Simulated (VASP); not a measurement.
# Tm2GeF2 (F222) in VASP: single point with PBE

Aim: the single point of Tm2GeF2 with PBE.

Program: VASP 6.6.1. These are calculated values, not measurements. Logs are shortened: lines on timing, memory, paths and dates and some standing lists are left out, and cuts for length are marked.

**1. The cell of the first run**

The typed cell holds 5 atoms: a = 6.470 Å, b = 4.105 Å, c = 6.469 Å, α = 71.51°, β = 36.99°, γ = 71.50°.

The cell was generated, and may not be a known phase.

**2. Single point, PBE**

Contents of INCAR:

```
ALGO = Normal ; EDIFF = 1E-6
ENCUT = 600 ; GGA = PE
GGA_COMPAT = False ; ISIF = 2
ISMEAR = 0 ; LASPH = True
LCHARG = True ; LELF = True
LMAXMIX = 6 ; LREAL = False
LVHAR = True ; LWAVE = False
NBANDS = 31 ; NELM = 200
PREC = Accurate ; SIGMA = 0.15
```

Contents of KPOINTS:

```
k-points
0
Gamma
  3 3 3
```

Contents of POSCAR:

```
Tm2GeF2
1.0
    0.0000000000      5.7819228581      2.9032591210
    2.9020760998      0.0000000000      2.9032591210
    2.9020760998      5.7819228581      0.0000000000
Tm Ge F
2 1 2
Direct
    0.7500000000      0.7500000000      0.7500000000
    0.0000000000      0.0000000000      0.0000000000
    0.2500000000      0.2500000000      0.2500000000
    0.9461595129      0.5538404871      0.9461595129
    0.5538404871      0.9461595129      0.5538404871
```

Potentials or basis: VASP PAW PBE potentials, release 64 (Tm_3, Ge_d, F), 4f in core.

The run is started by

```
> cat potpaw_PBE.64/Tm_3/POTCAR potpaw_PBE.64/Ge_d/POTCAR potpaw_PBE.64/F/POTCAR > POTCAR
> mpirun -np 1 vasp_std > vasp.out
```

OUTCAR:

```text
EDIFF = 1E-6
   ENCUT = 600
   GGA = PE
   ISIF = 2
   ISMEAR = 0
   LASPH = True
   LREAL = False
   NELM = 200
   PREC = Accurate

 ion  position               nearest neighbor table
   1  0.750  0.750  0.750-   4 2.27   5 2.27   3 2.90   3 2.90   3 2.90   3 2.90   2 3.55   2 3.55
                             2 3.55   2 3.55
   2  0.000  0.000  0.000-   4 2.14   5 2.14   4 2.14   5 2.14   1 3.55   1 3.55   1 3.55   1 3.55

   3  0.250  0.250  0.250-   1 2.90   1 2.90   1 2.90   1 2.90
   4  0.946  0.554  0.946-   2 2.14   2 2.14   1 2.27
   5  0.554  0.946  0.554-   2 2.14   2 2.14   1 2.27

  LATTYP: Found a face centered orthorhombic cell.
 ALAT       =     5.8041521996
 B/A-ratio  =     1.0004076465
 C/A-ratio  =     1.9923401935

  Lattice vectors:

 A1 = (  -0.0000000000,   5.7819228581,   2.9032591210)
 A2 = (  -2.9020760998,   5.7819228581,   0.0000000000)
 A3 = (  -2.9020760998,   0.0000000000,   2.9032591210)

Analysis of symmetry for initial positions (statically):
=====================================================================
 Subroutine PRICEL returns:
 Original cell was already a primitive cell.

 Routine SETGRP: Setting up the symmetry group for a
 face centered orthorhombic supercell.

 Subroutine GETGRP returns: Found  4 space group operations
 (whereof  4 operations were pure point group operations)
 out of a pool of  8 trial point group operations.

The static configuration has the point symmetry D_2 .

Analysis of symmetry for dynamics (positions and initial velocities):
=====================================================================
 Subroutine PRICEL returns:
 Original cell was already a primitive cell.

 Routine SETGRP: Setting up the symmetry group for a
 face centered orthorhombic supercell.

 Subroutine GETGRP returns: Found  4 space group operations
 (whereof  4 operations were pure point group operations)
 out of a pool of  8 trial point group operations.

The dynamic configuration has the point symmetry D_2 .

 Subroutine INISYM returns: Found  4 space group operations
 (whereof  4 operations are pure point group operations),
 and found     1 'primitive' translations

----------------------------------------------------------------------------------------

                                     Primitive cell

  volume of cell :      97.4309

  direct lattice vectors                    reciprocal lattice vectors
     0.000000000  5.781922858  2.903259121    -0.172290451  0.086476422  0.172220246
     2.902076100  0.000000000  2.903259121     0.172290451 -0.086476422  0.172220246
     2.902076100  5.781922858  0.000000000     0.172290451  0.086476422 -0.172220246

  length of vectors
     6.469895321  4.104991987  6.469364546     0.258499486  0.258499486  0.258499486

  position of ions in fractional coordinates (direct lattice)
     0.750000000  0.750000000  0.750000000
     0.000000000  0.000000000  0.000000000
     0.250000000  0.250000000  0.250000000
     0.946159513  0.553840487  0.946159513
     0.553840487  0.946159513  0.553840487

  ion indices of the primitive-cell ions
   primitive index   ion index
                 1           1
                 2           2
                 3           3
                 4           4
                 5           5

----------------------------------------------------------------------------------------

 KPOINTS: k-points

Automatic generation of k-mesh.
 Grid dimensions read from file:
 generate k-points for:    3    3    3

 Generating k-lattice:

  Cartesian coordinates                     Fractional coordinates (reciprocal lattice)
    -0.057430150  0.028825474  0.057406749     0.333333333  0.000000000  0.000000000
     0.057430150 -0.028825474  0.057406749     0.000000000  0.333333333  0.000000000
     0.057430150  0.028825474 -0.057406749     0.000000000  0.000000000  0.333333333

  Length of vectors
     0.086166495  0.086166495  0.086166495

  Shift w.r.t. Gamma in fractional coordinates (k-lattice)
     0.000000000  0.000000000  0.000000000

 Subroutine IBZKPT returns following result:
 ===========================================

 Found      8 irreducible k-points:

 Following reciprocal coordinates:
            Coordinates               Weight
  0.000000  0.000000  0.000000      1.000000
  0.333333  0.000000 -0.000000      8.000000
  0.333333  0.333333  0.000000      2.000000
 -0.333333  0.333333  0.000000      4.000000
  0.333333  0.000000  0.333333      2.000000
 -0.333333 -0.000000  0.333333      4.000000
  0.000000  0.333333  0.333333      2.000000
 -0.333333  0.333333  0.333333      4.000000
   k-points           NKPTS =      8   k-points in BZ     NKDIM =      8   number of bands    NBANDS=     31
   number of dos      NEDOS =    301   number of ions     NIONS =      5
   total plane-waves  NPLWV = 104976
   dimension x,y,z NGX =    54 NGY =   36 NGZ =   54
   dimension x,y,z NGXF=   108 NGYF=   72 NGZF=  108
   ions per type =               2   1   2
   NGX,Y,Z   is equivalent  to a cutoff of  13.88, 14.58, 13.88 a.u.
   NGXF,Y,Z  is equivalent  to a cutoff of  27.75, 29.16, 27.75 a.u.
 SYSTEM =  unknown system
   PREC   = accura    normal or accurate (medium, high low for compatibility)
   ISTART =      0    job   : 0-new  1-cont  2-samecut
   ICHARG =      2    charge: 1-file 2-atom 10-const
   ISPIN  =      1    spin polarized calculation?
   LNONCOLLINEAR =      F non collinear calculations
   LSORBIT =      F    spin-orbit coupling
   LASPH  =      T    aspherical Exc in radial PAW
   ENCUT  =  600.0 eV  44.10 Ry    6.64 a.u.  12.92  8.20 12.92*2*pi/ulx,y,z
   NELM   =    200;   NELMIN=  2; NELMDL= -5     # of ELM steps
   EDIFF  = 0.1E-05   stopping-criterion for ELM
   LREAL  =      F    real-space projection
   EDIFFG = 0.1E-04   stopping-criterion for IOM
   NSW    =      0    number of steps for IOM
   IBRION =     -1    ionic relax: 0-MD 1-quasi-New 2-CG
   NFREE  =      0    steps in history (QN), initial steepest desc. (CG)
   ISIF   =      2    stress and relaxation
   ISYM   =      2    0-nonsym 1-usesym 2-fastsym
   POTIM  = 0.5000    time-step for ionic-motion
   TEBEG  =    0.0;   TEEND  =   0.0 temperature during run
   PSTRESS=    0.0 pullay stress
   NELECT =      46.0000    total number of electrons
   NUPDOWN=      -1.0000    fix difference up-down
   EMIN   =  10.00;   EMAX   =-10.00  energy-range for DOS
   EFERMI =   0.00;   METHOD = LEGACY
   ISMEAR =     0;   SIGMA  =   0.15  broadening in eV -4-tet -1-fermi 0-gaus
   EFERMI_NEDOS =   21; number of points for ismear=-14 and -15
   IALGO  =     38    algorithm
   IMIX   =      4    mixing-type and parameters
     AMIX     =   0.40;   BMIX     =  1.00
     AMIX_MAG =   1.60;   BMIX_MAG =  1.00
  volume/ion in A,a.u.               =      19.49       131.50
  Fermi-wavevector in a.u.,A,eV,Ry     =   1.274760  2.408947 22.109650  1.625013
  Thomas-Fermi vector in A             =   2.407510
   LORBIT       =      0    0 simple, 1 ext, 2 COOP (PROOUT), +10 PAW based schemes
   GGA     = PE    functional components
   LHFCALC =     F    Hartree Fock is set to
   AEXX    =    0.0000 exact exchange contribution
   IVDW    =     0    specifies the selected vdW correction
   LEPSILON=     F    determine dielectric tensor
   LRPA    =     F    only Hartree local field effects (RPA)
 non-spin polarized calculation
 Gauss-broadening in eV      SIGMA  =   0.15
  energy-cutoff  :      600.00
  volume of cell :       97.43
 maximum number of plane-waves:      3262
 NGX is ok and might be reduce to    54
   NGX = 25   NGY = 17   NGZ = 25

 number of electron      46.0000005 magnetization

 Free energy of the ion-electron system (eV)
  ---------------------------------------------------
  ext. energy  EPLUGINS =         0.00000000
  ---------------------------------------------------
  free energy    TOTEN  =       -29.16738316 eV

  energy without entropy =      -29.15464447  energy(sigma->0) =      -29.16101382

 E-fermi :   4.5875     XC(G=0):  -9.9251

 val. band max:        4.5268571184   @ k =   0.3333   0.3333   0.0000
 cond. band min:       4.7488316281   @ k =   0.0000   0.0000   0.0000
 fundamental gap:      0.2219745097
 Fermi energy:         4.5875251325

 k-point     1 :       0.0000    0.0000    0.0000
  band No.  band energies     occupation
      1     -24.0672      2.00000
      2     -23.1891      2.00000
      3     -23.1890      2.00000
      4     -23.1691      2.00000
      5     -22.3777      2.00000
      6     -21.3062      2.00000
[... 23 lines left out ...]
     30       7.3027      0.00000
     31       8.0601      0.00000

 k-point     2 :       0.3333    0.0000   -0.0000
  band No.  band energies     occupation
      1     -24.7162      2.00000
      2     -23.7288      2.00000
      3     -23.1831      2.00000
      4     -22.5345      2.00000
      5     -21.8285      2.00000
      6     -21.3654      2.00000
[... 23 lines left out ...]
     30       7.7961      0.00000
     31       8.6437      0.00000

 k-point     3 :       0.3333    0.3333    0.0000
  band No.  band energies     occupation
      1     -24.7796      2.00000
      2     -24.6129      2.00000
      3     -22.9165      2.00000
      4     -22.1292      2.00000
      5     -21.4110      2.00000
      6     -21.3625      2.00000
[... 23 lines left out ...]
     30       8.4924      0.00000
     31       8.6170      0.00000

 k-point     4 :      -0.3333    0.3333    0.0000
  band No.  band energies     occupation
      1     -24.7586      2.00000
      2     -24.6324      2.00000
      3     -22.9080      2.00000
      4     -22.1795      2.00000
      5     -21.3666      2.00000
      6     -21.3560      2.00000
[... 23 lines left out ...]
     30       8.4174      0.00000
     31       8.6469      0.00000

 k-point     5 :       0.3333    0.0000    0.3333
  band No.  band energies     occupation
      1     -23.9121      2.00000
      2     -23.4736      2.00000
      3     -23.1899      2.00000
      4     -23.1898      2.00000
      5     -22.1858      2.00000
      6     -21.3050      2.00000
[... 23 lines left out ...]
     30       7.5645      0.00000
     31       8.0025      0.00000

 k-point     6 :      -0.3333   -0.0000    0.3333
  band No.  band energies     occupation
      1     -24.7029      2.00000
      2     -23.7322      2.00000
      3     -23.1835      2.00000
      4     -22.6096      2.00000
      5     -21.7372      2.00000
      6     -21.3656      2.00000
[... 23 lines left out ...]
     30       8.3558      0.00000
     31       8.4112      0.00000

 k-point     7 :       0.0000    0.3333    0.3333
  band No.  band energies     occupation
      1     -24.7801      2.00000
      2     -24.6123      2.00000
      3     -22.9165      2.00000
      4     -22.1289      2.00000
      5     -21.4117      2.00000
      6     -21.3626      2.00000
[... 23 lines left out ...]
     30       8.4899      0.00000
     31       8.6181      0.00000

 k-point     8 :      -0.3333    0.3333    0.3333
  band No.  band energies     occupation
      1     -24.7588      2.00000
      2     -24.6322      2.00000
      3     -22.9080      2.00000
      4     -22.1793      2.00000
      5     -21.3667      2.00000
      6     -21.3560      2.00000
[... 23 lines left out ...]
     30       8.4156      0.00000
     31       8.6472      0.00000

------------------------ aborting loop because EDIFF is reached ----------------------------------------

  FORCE on cell =-STRESS in cart. coord.  units (eV):
  Direction    XX          YY          ZZ          XY          YZ          ZX
  --------------------------------------------------------------------------------------
  -------------------------------------------------------------------------------------
  Total        0.6232432      0.3517693      0.6428103      0.0000000      0.0000000      0.0000000
  in kB       10.2487580      5.7845768     10.5705247      0.0000000      0.0000000      0.0000000
  external PRESSURE =       8.8679532 kB  Pullay stress =       0.0000000 kB

 VOLUME and BASIS-vectors are now :
 -----------------------------------------------------------------------------
  energy-cutoff  :      600.00
  volume of cell :       97.43
      direct lattice vectors                 reciprocal lattice vectors
     0.000000000  5.781922858  2.903259121    -0.172290451  0.086476422  0.172220246
     2.902076100  0.000000000  2.903259121     0.172290451 -0.086476422  0.172220246
     2.902076100  5.781922858  0.000000000     0.172290451  0.086476422 -0.172220246

 POSITION                                       TOTAL-FORCE (eV/Angst)
 -----------------------------------------------------------------------------------
      4.35311      8.67288      4.35489        -0.000000      0.000000     -0.000000
      0.00000      0.00000      0.00000        -0.000000      0.000000     -0.000000
      1.45104      2.89096      1.45163        -0.000000     -0.000000     -0.000000
      4.35311     10.94124      4.35489         0.000000     -0.019272      0.000000
      4.35311      6.40453      4.35489         0.000000      0.019272      0.000000
 -----------------------------------------------------------------------------------
    total drift:                               -0.000001      0.000001     -0.000001

  FREE ENERGIE OF THE ION-ELECTRON SYSTEM (eV)
  ---------------------------------------------------
  free  energy   TOTEN  =       -29.1673831633 eV

  energy  without entropy=      -29.1546444671  energy(sigma->0) =      -29.16101382
```

Wall time 41 s (1 thread of Intel Xeon 6975P-C (Granite Rapids), shared host); peak memory 0.32 GiB.

Results:

| Property | Result |
| --- | --- |
| Free energy | -29.1674 eV |
| Pressure | 0.9 GPa |
| Largest force | 0.019 eV/Å |
| Band gap on the k mesh | zero (bands 23 and 24 overlap by 0.43 eV) |

Forces on the atoms (eV/Å):
```
Tm   0.000  0.000  0.000
Tm   0.000  0.000  0.000
Ge   0.000  0.000  0.000
F    0.000 -0.019  0.000
F    0.000  0.019  0.000
```

Stress tensor (GPa, compression positive):
```
1.02 0.00 0.00
0.00 0.58 0.00
0.00 0.00 1.06
```

Caveat: the k points lie up to 0.54 Å⁻¹ apart; spin-orbit coupling is left out, which moves the levels of the heavy elements; the 4f electrons are frozen in the core, so they carry no moment and show no levels; the run has no spin polarisation.

The gap in the log of VASP goes by the Fermi energy; the results here count the filled bands.